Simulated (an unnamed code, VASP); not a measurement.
## Ir: VASP beside the unnamed code

INCAR

```
PREC = Accurate
ENCUT = 500
EDIFF = 1E-6
ISMEAR = 1
SIGMA = 0.2
LREAL = F
LASPH = T
NELM = 120
ALGO = Normal
ISIF = 2
LWAVE = F
LCHARG = F
NBANDS = 14
GGA_COMPAT = F
```

File KPOINTS:

```
Automatic mesh
0
Gamma
  14 14 14
```

File POSCAR:

```
Ir
1.0
    0.0000000000      1.9060927672      1.9060927672
    1.9060927672      0.0000000000      1.9060927672
    1.9060927672      1.9060927672      0.0000000000
Ir
1
Direct
    0.0000000000      0.0000000000      0.0000000000
```

Input for the unnamed code:

```yaml
crystal:
  lattice:
    - [0.0, 1.9060927672, 1.9060927672]
    - [1.9060927672, 0.0, 1.9060927672]
    - [1.9060927672, 1.9060927672, 0.0]
  atoms:
    - { symbol: Ir, position: [0.0, 0.0, 0.0] }
hamiltonian:
  xc: lda
  pseudopotentials:
    kind: paw
    paw:
      Ir: "pseudopotentials/Ir.paw"
basis:
  ecutwfc: 420
  fft_grid_basis: typed
kpoints:
  mp_grid: { grid: [14, 14, 14], shift: [0, 0, 0] }
magnetization:
  spin_polarized: false
scf:
  occupations: { method: methfessel_paxton, width: 0.2 }
  lower_state_search: "off"
output:
  stress: true
  write_density: true
  write_potential: true
  elf: true
  volumetric_format: npy
```

Alike in both runs: task single point; functional LDA; k mesh 14 × 14 × 14; occupations methfessel-paxton of order 1, width 0.2 eV; no spin polarisation.

|  | VASP | unnamed code |
| --- | --- | --- |
| version | VASP 6.6.1 | unnamed code |
| potentials or method | VASP PAW LDA potentials, release 64 (Ir_sv_GW), cutoff 500 eV | plane waves (420 eV) with PAW, scalar-relativistic |
| valence electrons in the cell | 17 | 17 |

|  | VASP | unnamed code | unnamed code less VASP |
| --- | --- | --- | --- |
| pressure (GPa) | -1.9 | -0.2 | +1.74 |

LDA's correlation is that of Perdew and Zunger in VASP and of Perdew and Wang (1992) in the unnamed code.

Neither program's run includes spin-orbit coupling.

Run times:

|  | VASP | unnamed code |
| --- | --- | --- |
| wall time | not given | 0.79 s |
| run on | 1 core | 2 threads |
| processor | Intel Xeon Platinum 8259CL (Skylake/Cascade Lake) | Arm Neoverse V2 |
| launch command | `mpirun -np 1 vasp_std > vasp.out` | `dft run input.yaml --threads 2 --pin off --max-ram 5120MiB --backend cpu --events-out ev --progress --plain --runs-dir out` |

Each time is that of a single run on a host shared with other jobs, which can slow it. A run may also have computed things that aren't shown. The unnamed code was a development build.
